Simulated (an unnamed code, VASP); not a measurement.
**Ti in VASP and in the unnamed code**

```xyz
2
Lattice="2.9500 0.0000 0.0000 -1.4750 2.5548 0.0000 0.0000 0.0000 4.6800" Properties=species:S:1:pos:R:3 pbc="T T T"
Ti    0.0000    1.7032    1.1700
Ti    1.4750    0.8516    3.5100
```

Alike in both runs: task relaxation of cell and atoms; functional PBE; k mesh 12 × 12 × 8; occupations gaussian, width 0.1 eV; no spin polarisation.

|  | VASP | unnamed code |
| --- | --- | --- |
| version | VASP 6.6.1 | unnamed code |
| potentials or method | VASP PAW PBE potentials, release 64 (Ti_sv) | scalar-relativistic, plane waves, PAW |
| plane-wave cutoff (eV) | 600 | 420 |
| valence electrons in the cell | 24 | 24 |

The unnamed code gave:

- gap on the k mesh at the Fermi level, each at its own relaxed structure (eV): none
- relaxed volume (Å³/atom): 17.40
- relaxed length of the cell vector where the two differ most in proportion (Å): 2.937

Problem. Which values does VASP return?

Solution. gap on the k mesh at the Fermi level, each at its own relaxed structure (eV): none; relaxed volume (Å³/atom): 17.35; relaxed length of the cell vector where the two differ most in proportion (Å): 2.935.

A gap of «none» marks a metal or a gap that the smearing closes.

Time and hardware:

- unnamed code: 5.3 s of wall time on 2 threads of an AMD EPYC 7B13 (Zen 3), started by `dft run input.yaml --threads 2 --pin off --max-ram 5120MiB --backend cpu --events-out ev --progress --plain --runs-dir out`.

Each time is that of a single run on a shared host, so it is rough. The unnamed code's time covers its whole relaxation, of 4 steps. The unnamed code was a development build.
